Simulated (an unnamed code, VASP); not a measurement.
BN in VASP and in the unnamed code

```
CELL_PARAMETERS angstrom
2.46900 0.00000 0.00000
-1.23450 2.13822 0.00000
0.00000 0.00000 28.00000
ATOMIC_POSITIONS crystal
B 0.33333 0.66667 0.51275
N 0.66667 0.33333 0.48725
```

Alike in both runs: task single point; functional PBE; k mesh 12 × 12 × 1; occupations gaussian, width 0.02 eV; no spin polarisation.

```csv
,VASP,unnamed code
version,VASP 6.6.1,unnamed code
potentials or method,"VASP PAW PBE potentials, release 64 (B, N)","scalar-relativistic, plane waves, PAW"
plane-wave cutoff (eV),520,420
valence electrons in the cell,8,8
```

```tsv
	VASP	unnamed code	unnamed code less VASP
gap on the k mesh at the Fermi level (eV)	none	none	-
rms of the force components (eV/Å)	5.610	5.611	+0.0013
work function, face that differs most (eV)	3.03	3.04	+0.010
```

Atom by atom the forces differ by 0.001 eV/Å (rms over components). A gap of «none» marks a metal or a gap that the smearing closes. The functional is the same, so the differences come from potentials, cutoffs and numerics.

Cost of the runs:

- unnamed code: 1.7 s of wall time on 1 thread of an AMD EPYC 9R45 (Zen 5), started by `dft run input.yaml --threads 1 --pin off --max-ram 3072MiB --backend cpu --events-out ev --progress --plain --runs-dir out`.

Each time is that of a single run on a shared host, so it is rough. A time includes anything else that the run computed. The unnamed code was a development build.
